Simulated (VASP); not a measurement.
# DyMgF (P4/nmm) in VASP: notebook

Runs on DyMgF. Level: PBE. Tasks: relaxation of cell and atoms.

Program: VASP 6.6.1. These are calculated values, not measurements. Logs are shortened: lines on timing, memory, paths and dates and some standing lists are left out, and cuts for length are marked.

**1. The cell of the first run**

The structure is tetragonal, space group P4/nmm (No. 129). Conventional cell: a = 3.487 Å, b = 3.487 Å, c = 10.338 Å, α = 90.00°, β = 90.00°, γ = 90.00°. Dy (site symmetry 4mm) has 8 Dy at 3.49 to 3.52 Å and 4 Mg at 3.67 Å and 4 F at 4.28 Å within 4.6 Å. Within 2.8 Å of Mg (site symmetry 4mm) lie 4 F at 2.11 Å. Within 2.8 Å of F (site symmetry -4m2) lie 4 Mg at 2.11 Å and 4 F at 2.47 Å.

The cell was generated, and may not be a known phase.

**2. Relaxation of cell and atoms, PBE**

Input file INCAR:

```
SYSTEM = DyMgF
  PREC = Accurate
  ENCUT = 600
  EDIFF = 1E-7
  ISMEAR = 0
  SIGMA = 0.1
  LREAL = .FALSE.
  LASPH = .TRUE.
  NELM = 200
  ALGO = Normal
  ISIF = 3
  LWAVE = .FALSE.
  LCHARG = .FALSE.
  GGA = PE
  IBRION = 2
  NSW = 100
  EDIFFG = -0.01
  GGA_COMPAT = .FALSE.
  NELMIN = 4
  LMAXMIX = 6
```

Input file KPOINTS:

```
regular mesh
0
G
  10 10 4
  0 0 0
```

Input file POSCAR:

```
DyMgF
1.0
    3.4865694347      0.0000000000      0.0000000000
    0.0000000000      3.4865694347      0.0000000000
    0.0000000000      0.0000000000     10.3383472410
Dy Mg F
2 2 2
Direct
    0.0000000000      0.5000000000      0.3783424212
    0.5000000000      0.0000000000      0.6216575788
    0.0000000000      0.5000000000      0.8841633868
    0.5000000000      0.0000000000      0.1158366132
    0.0000000000      0.0000000000      0.0000000000
    0.5000000000      0.5000000000      0.0000000000
```

Potentials or basis: VASP PAW PBE potentials, release 64 (Dy_3, Mg, F), 4f in core.

Launch:

```sh
cat potpaw_PBE.64/Dy_3/POTCAR potpaw_PBE.64/Mg/POTCAR potpaw_PBE.64/F/POTCAR > POTCAR
mpirun -np 1 vasp_std > vasp.out
```

OUTCAR:

```text
SYSTEM = DyMgF
   PREC = Accurate
   ENCUT = 600
   EDIFF = 1E-7
   ISMEAR = 0
   LREAL = .FALSE.
   LASPH = .TRUE.
   NELM = 200
   ISIF = 3
   GGA = PE
   IBRION = 2
   NSW = 100
   EDIFFG = -0.01
   NELMIN = 4

 ion  position               nearest neighbor table
   1  0.000  0.500  0.378-   2 3.52   2 3.52   2 3.52   2 3.52   4 3.67   4 3.67   4 3.67   4 3.67

   2  0.500  0.000  0.622-   1 3.52   1 3.52   1 3.52   1 3.52   3 3.67   3 3.67   3 3.67   3 3.67

   3  0.000  0.500  0.884-   5 2.11   6 2.11   5 2.11   6 2.11   4 3.44   4 3.44   4 3.44   4 3.44
                             2 3.67   2 3.67   2 3.67   2 3.67
   4  0.500  0.000  0.116-   5 2.11   6 2.11   6 2.11   5 2.11   3 3.44   3 3.44   3 3.44   3 3.44
                             1 3.67   1 3.67   1 3.67   1 3.67
   5  0.000  0.000  0.000-   3 2.11   4 2.11   3 2.11   4 2.11
   6  0.500  0.500  0.000-   3 2.11   4 2.11   4 2.11   3 2.11

  LATTYP: Found a simple tetragonal cell.
 ALAT       =     3.4865694347
 C/A-ratio  =     2.9651918410

  Lattice vectors:

 A1 = (   3.4865694347,   0.0000000000,   0.0000000000)
 A2 = (   0.0000000000,   3.4865694347,   0.0000000000)
 A3 = (   0.0000000000,   0.0000000000,  10.3383472410)

Analysis of symmetry for initial positions (statically):
=====================================================================
 Subroutine PRICEL returns:
 Original cell was already a primitive cell.

 Routine SETGRP: Setting up the symmetry group for a
 simple tetragonal supercell.

 Subroutine GETGRP returns: Found 16 space group operations
 (whereof  8 operations were pure point group operations)
 out of a pool of 16 trial point group operations.

The static configuration has the point symmetry D_2d.
 The point group associated with its full space group is D_4h.

Analysis of symmetry for dynamics (positions and initial velocities):
=====================================================================
 Subroutine PRICEL returns:
 Original cell was already a primitive cell.

 Routine SETGRP: Setting up the symmetry group for a
 simple tetragonal supercell.

 Subroutine GETGRP returns: Found 16 space group operations
 (whereof  8 operations were pure point group operations)
 out of a pool of 16 trial point group operations.

The dynamic configuration has the point symmetry D_2d.
 The point group associated with its full space group is D_4h.

 Subroutine INISYM returns: Found 16 space group operations
 (whereof  8 operations are pure point group operations),
 and found     1 'primitive' translations

----------------------------------------------------------------------------------------

                                     Primitive cell

  volume of cell :     125.6747

  direct lattice vectors                    reciprocal lattice vectors
     3.486569435  0.000000000  0.000000000     0.286814882  0.000000000  0.000000000
     0.000000000  3.486569435  0.000000000     0.000000000  0.286814882  0.000000000
     0.000000000  0.000000000 10.338347241     0.000000000  0.000000000  0.096727260

  length of vectors
     3.486569435  3.486569435 10.338347241     0.286814882  0.286814882  0.096727260

  position of ions in fractional coordinates (direct lattice)
     0.000000000  0.500000000  0.378342421
     0.500000000  0.000000000  0.621657579
     0.000000000  0.500000000  0.884163387
     0.500000000  0.000000000  0.115836613
     0.000000000  0.000000000  0.000000000
     0.500000000  0.500000000  0.000000000

  ion indices of the primitive-cell ions
   primitive index   ion index
                 1           1
                 2           2
                 3           3
                 4           4
                 5           5
                 6           6

----------------------------------------------------------------------------------------

 KPOINTS: regular mesh

Automatic generation of k-mesh.
 Grid dimensions read from file:
 generate k-points for:   10   10    4

 Generating k-lattice:

  Cartesian coordinates                     Fractional coordinates (reciprocal lattice)
     0.028681488  0.000000000  0.000000000     0.100000000  0.000000000  0.000000000
     0.000000000  0.028681488  0.000000000     0.000000000  0.100000000  0.000000000
     0.000000000  0.000000000  0.024181815     0.000000000  0.000000000  0.250000000

  Length of vectors
     0.028681488  0.028681488  0.024181815

  Shift w.r.t. Gamma in fractional coordinates (k-lattice)
     0.000000000  0.000000000  0.000000000

 Subroutine IBZKPT returns following result:
 ===========================================

 Found     63 irreducible k-points:

 Following reciprocal coordinates:
            Coordinates               Weight
  0.000000  0.000000  0.000000      1.000000
  0.100000  0.000000  0.000000      4.000000
  0.200000  0.000000  0.000000      4.000000
  0.300000  0.000000  0.000000      4.000000
  0.400000  0.000000  0.000000      4.000000
  0.500000  0.000000  0.000000      2.000000
[... 16 lines left out ...]
  0.100000  0.000000  0.250000      8.000000
  0.200000  0.000000  0.250000      8.000000
 [... further k-points ...]
   k-points           NKPTS =     63   k-points in BZ     NKDIM =     63   number of bands    NBANDS=     22
   number of dos      NEDOS =    301   number of ions     NIONS =      6
   total plane-waves  NPLWV =  65856
   dimension x,y,z NGX =    28 NGY =   28 NGZ =   84
   dimension x,y,z NGXF=    56 NGYF=   56 NGZF=  168
   ions per type =               2   2   2
   NGX,Y,Z   is equivalent  to a cutoff of  13.35, 13.35, 13.51 a.u.
   NGXF,Y,Z  is equivalent  to a cutoff of  26.70, 26.70, 27.02 a.u.
 SYSTEM =  DyMgF
   PREC   = accura    normal or accurate (medium, high low for compatibility)
   ISTART =      0    job   : 0-new  1-cont  2-samecut
   ICHARG =      2    charge: 1-file 2-atom 10-const
   ISPIN  =      1    spin polarized calculation?
   LNONCOLLINEAR =      F non collinear calculations
   LSORBIT =      F    spin-orbit coupling
   LASPH  =      T    aspherical Exc in radial PAW
   ENCUT  =  600.0 eV  44.10 Ry    6.64 a.u.   6.96  6.96 20.65*2*pi/ulx,y,z
   NELM   =    200;   NELMIN=  4; NELMDL= -5     # of ELM steps
   EDIFF  = 0.1E-06   stopping-criterion for ELM
   LREAL  =      F    real-space projection
   EDIFFG = -.1E-01   stopping-criterion for IOM
   NSW    =    100    number of steps for IOM
   IBRION =      2    ionic relax: 0-MD 1-quasi-New 2-CG
   NFREE  =      1    steps in history (QN), initial steepest desc. (CG)
   ISIF   =      3    stress and relaxation
   ISYM   =      2    0-nonsym 1-usesym 2-fastsym
   POTIM  = 0.5000    time-step for ionic-motion
   TEBEG  =    0.0;   TEEND  =   0.0 temperature during run
   PSTRESS=    0.0 pullay stress
   NELECT =      36.0000    total number of electrons
   NUPDOWN=      -1.0000    fix difference up-down
   EMIN   =  10.00;   EMAX   =-10.00  energy-range for DOS
   EFERMI =   0.00;   METHOD = LEGACY
   ISMEAR =     0;   SIGMA  =   0.10  broadening in eV -4-tet -1-fermi 0-gaus
   EFERMI_NEDOS =   21; number of points for ismear=-14 and -15
   IALGO  =     38    algorithm
   IMIX   =      4    mixing-type and parameters
     AMIX     =   0.40;   BMIX     =  1.00
     AMIX_MAG =   1.60;   BMIX_MAG =  1.00
  volume/ion in A,a.u.               =      20.95       141.35
  Fermi-wavevector in a.u.,A,eV,Ry     =   1.079178  2.039351 15.845687  1.164625
  Thomas-Fermi vector in A             =   2.215136
   LORBIT       =      0    0 simple, 1 ext, 2 COOP (PROOUT), +10 PAW based schemes
   GGA     = PE    functional components
   LHFCALC =     F    Hartree Fock is set to
   AEXX    =    0.0000 exact exchange contribution
   IVDW    =     0    specifies the selected vdW correction
   LEPSILON=     F    determine dielectric tensor
   LRPA    =     F    only Hartree local field effects (RPA)
 conjugate gradient relaxation of ions
 non-spin polarized calculation
 Gauss-broadening in eV      SIGMA  =   0.10
  energy-cutoff  :      600.00
  volume of cell :      125.67
 maximum number of plane-waves:      4220
 NGX is ok and might be reduce to    28
   NGX = 13   NGY = 13   NGZ = 41

--------------------------------------- Ionic step        1  -------------------------------------------

 number of electron      36.0000000 magnetization

 Free energy of the ion-electron system (eV)
  ---------------------------------------------------
  ext. energy  EPLUGINS =         0.00000000
  ---------------------------------------------------
  free energy    TOTEN  =       -25.35523742 eV

  energy without entropy =      -25.34039539  energy(sigma->0) =      -25.34781640

------------------------ aborting loop because EDIFF is reached ----------------------------------------

  FORCE on cell =-STRESS in cart. coord.  units (eV):
  Direction    XX          YY          ZZ          XY          YZ          ZX
  --------------------------------------------------------------------------------------
  -------------------------------------------------------------------------------------
  Total        0.1142833      0.1142833      0.0503012      0.0000000      0.0000000     -0.0000000
  in kB        1.4569535      1.4569535      0.6412702      0.0000000      0.0000000     -0.0000000
  external PRESSURE =       1.1850590 kB  Pullay stress =       0.0000000 kB
[... 105 lines left out ...]
  energy  without entropy=      -25.3409925984  energy(sigma->0) =      -25.34852708

--------------------------------------- Ionic step        4  -------------------------------------------

 number of electron      36.0000002 magnetization

 Free energy of the ion-electron system (eV)
  ---------------------------------------------------
  ext. energy  EPLUGINS =         0.00000000
  ---------------------------------------------------
  free energy    TOTEN  =       -25.35629453 eV

  energy without entropy =      -25.34120406  energy(sigma->0) =      -25.34874930

 E-fermi :   3.1213     XC(G=0):  -9.3334

 val. band max:        3.1160068878   @ k =   0.3000   0.1000   0.5000
 cond. band min:       3.1251312237   @ k =   0.4000   0.4000   0.5000
 fundamental gap:      0.0091243359
 Fermi energy:         3.1212834949

 k-point     1 :       0.0000    0.0000    0.0000
  band No.  band energies     occupation
      1     -23.2535      2.00000
      2     -21.9965      2.00000
      3     -20.3877      2.00000
      4     -20.0787      2.00000
      5     -20.0787      2.00000
      6     -20.0621      2.00000
[... 574 lines left out ...]
      6     -20.0555      2.00000
[... 14 lines left out ...]
     21       4.9930      0.00000
     22       5.1350      0.00000

 [... further k-points ...]

------------------------ aborting loop because EDIFF is reached ----------------------------------------

  FORCE on cell =-STRESS in cart. coord.  units (eV):
  Direction    XX          YY          ZZ          XY          YZ          ZX
  --------------------------------------------------------------------------------------
  -------------------------------------------------------------------------------------
  Total       -0.0266526     -0.0266526     -0.0051155      0.0000000      0.0000000      0.0000000
  in kB       -0.3389797     -0.3389797     -0.0650607      0.0000000      0.0000000      0.0000000
  external PRESSURE =      -0.2476734 kB  Pullay stress =       0.0000000 kB
[... 21 lines left out ...]
  FREE ENERGIE OF THE ION-ELECTRON SYSTEM (eV)
  ---------------------------------------------------
  free  energy   TOTEN  =       -25.3562945330 eV

  energy  without entropy=      -25.3412040635  energy(sigma->0) =      -25.34874930

 reached required accuracy - stopping structural energy minimisation
```

Wall time 4.2 min (1 thread of Intel Xeon 6975P-C (Granite Rapids), shared host); peak memory 0.4 GiB.

What came out:

- Free energy: -25.3563 eV
- Relaxed volume: 21.00 Å³/atom
- Relaxed cell: a = 3.491 Å, b = 3.491 Å, c = 10.338 Å, α = 90.00°, β = 90.00°, γ = 90.00°
- Space group after relaxing (to 0.1 Å): P4/nmm (No. 129)
- Energy gained by relaxing: 0.2 meV/atom
- Ionic steps: 4
- Pressure after relaxing: 0.0 GPa
- Largest force after relaxing: 0.006 eV/Å
- Band gap on the k mesh: zero (bands 18 and 19 overlap by 0.60 eV)

Forces on the atoms (eV/Å):
```
Dy   0.000  0.000 -0.006
Dy   0.000  0.000  0.006
Mg   0.000  0.000  0.003
Mg   0.000  0.000 -0.003
F    0.000  0.000  0.000
F    0.000  0.000  0.000
```

The path:
| step | energy change (eV) | largest force (eV/Å) | pressure (GPa) | volume (Å³) |
| --- | --- | --- | --- | --- |
| 1 | 0.0000 | 0.0830 | 0.12 | 125.67 |
| 2 | -0.0007 | 0.0487 | -0.01 | 125.96 |
| 3 | -0.0008 | 0.0277 | -0.12 | 126.19 |
| 4 | -0.0011 | 0.0065 | -0.02 | 125.97 |

Final structure:
```
Dy Mg F
1.0
     3.49078    0.00000    0.00000
     0.00000    3.49078    0.00000
     0.00000    0.00000   10.33790
Dy Mg F
2 2 2
Cartesian
  0.0000 1.7454 3.9012
  1.7454 0.0000 6.4368
  0.0000 1.7454 9.1434
  1.7454 3.4908 1.1945
  0.0000 0.0000 10.3379
  1.7454 1.7454 10.3379
```

Caveat: spin-orbit coupling is left out, which moves the levels of the heavy elements; the 4f electrons are frozen in the core, so they carry no moment and show no levels; the run has no spin polarisation. With open d or f shells a metallic result of PBE can be an artefact of self-interaction; +U or a hybrid may open a gap.

(Part 1 of 2 ends here.)

The gap in the log of VASP goes by the Fermi energy; the results here count the filled bands.